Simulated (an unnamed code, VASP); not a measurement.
**Two plane-wave programs on Ta2N**

The input INCAR:

```
  PREC = Accurate
  ENCUT = 520
  EDIFF = 1E-6
  ISMEAR = 0
  SIGMA = 0.1
  LREAL = False
  LASPH = True
  NELM = 80
  ALGO = Normal
  ISIF = 2
  LWAVE = False
  LCHARG = True
  GGA = PS
  LELF = True
  LVHAR = True
  NBANDS = 20
```

File KPOINTS:

```
Automatic mesh
0
Gamma
  6 6 4
```

File POSCAR:

```
Ta2N
1.0
    3.1128615100      0.0000000000      0.0000000000
   -1.5564307500      2.6958171400      0.0000000000
    0.0000000000      0.0000000000      4.8698410000
Ta N
2 1
Direct
    0.6666666700      0.3333333300      0.7452890000
    0.3333333300      0.6666666700      0.2547110000
    0.0000000000      0.0000000000      0.0000000000
```

Input for the unnamed code:

```yaml
crystal:
  lattice:
    - [3.11286151, 0.0, 0.0]
    - [-1.55643075, 2.69581714, 0.0]
    - [0.0, 0.0, 4.869841]
  atoms:
    - { symbol: Ta, position: [0.66666667, 0.33333333, 0.745289] }
    - { symbol: Ta, position: [0.33333333, 0.66666667, 0.254711] }
    - { symbol: "N", position: [0.0, 0.0, 0.0] }
basis:
  ecutwfc: 420
kpoints:
  mp_grid: { grid: [6, 6, 4] }
hamiltonian:
  xc: pbesol
  pseudopotentials: { kind: paw, paw: { folder: soft_1 } }
scf:
  occupations: { method: gaussian, width: 0.1 }
output:
  forces: true
  stress: true
  eigenvalues: true
```

Alike in both runs: task single point; functional PBEsol; k mesh 6 × 6 × 4; occupations gaussian, width 0.1 eV; no spin polarisation.

|  | VASP | unnamed code |
| --- | --- | --- |
| version | VASP 6.6.1 | unnamed code |
| potentials or method | VASP PAW PBE potentials, release 64 (Ta_pv, N) | scalar-relativistic, plane waves, PAW |
| plane-wave cutoff (eV) | 520 | 420 |
| valence electrons in the cell | 27 | 31 |

The unnamed code gave:

```
gap on the k mesh at the Fermi level (eV)                     : none
pressure (GPa)                                                : -9.1
traceless stress, the component that is largest in VASP (GPa) : 0.08
rms of the force components (eV/Å)                            : 0.258
```

Question: Estimate VASP's values.

Answer: gap on the k mesh at the Fermi level (eV): none; pressure (GPa): -8.6; traceless stress, the component that is largest in VASP (GPa): -0.04; rms of the force components (eV/Å): 0.237.

VASP's potentials were made for PBE, not for PBEsol, and the unnamed code warns of the same on its side. Atom by atom the forces differ by 0.020 eV/Å (rms over components). A gap of «none» marks a metal or a gap that the smearing closes. With one functional, cell and mesh, what is left measures potentials, basis and numerics. VASP's potentials hold 27 valence electrons a cell and the unnamed code's 31, so a difference there can come from the potentials and not from the codes.

The k mesh is coarse, so the values compare programs but aren't converged. Neither program's run includes spin-orbit coupling.

Cost of the runs:

- unnamed code: 0.45 s of wall time on 4 threads of an Arm Neoverse V2, started by `dft run input.yaml --threads 4 --pin off --max-ram 10240MiB --backend cpu --events-out ev --progress --plain --runs-dir out`.

Each time is that of a single run on a host shared with other jobs, which can slow it. A run may also have computed things that aren't shown. The unnamed code was a development build. These times show the scale of the cost.
